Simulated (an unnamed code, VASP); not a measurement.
One calculation of CdS, two programs

```
Cd S
1.0
     0.00000    2.99302    2.92166
     2.99302    0.00000    2.92166
     2.99302    2.99302    0.00000
Cd S
1 1
Direct
  0.00000 0.00000 0.00000
  0.25000 0.25000 0.25000
```

Change from the starting cell: strained cell.

Alike in both runs: functional PBE; k mesh 8 × 8 × 8; occupations gaussian, width 0.02 eV; no spin polarisation.

The unnamed code relaxed the structure, and its values are those at the end. VASP's run is a single point on that final structure, the one shown.

```csv
,VASP,unnamed code
version,VASP 6.6.1,unnamed code
potentials or method,"VASP PAW PBE potentials, release 64 (Cd, S)","scalar-relativistic, plane waves, PAW"
plane-wave cutoff (eV),500,420
valence electrons in the cell,18,26
```

```tsv
	VASP	unnamed code	unnamed code less VASP
gap on the k mesh at the Fermi level (eV)	0.98	0.98	-0.003
least direct gap on the mesh (eV)	0.98	0.98	-0.003
pressure (GPa)	-0.1	-0.3	-0.25
```

The functional is the same, so the differences come from potentials, cutoffs and numerics. VASP's potentials hold 18 valence electrons a cell and the unnamed code's 26, so a difference there can come from the potentials and not from the codes. The unnamed code's warnings: stress scf threshold loose.

Time and hardware:

- unnamed code: 1.4 s of wall time on 4 threads of an Arm Neoverse V2, started by `dft run input.yaml --threads 4 --pin off --max-ram 10240MiB --backend cpu --events-out ev --progress --plain --runs-dir out`.

Each time is that of a single run on a shared host, so it is rough. The unnamed code's time covers its whole relaxation. The unnamed code was a development build.
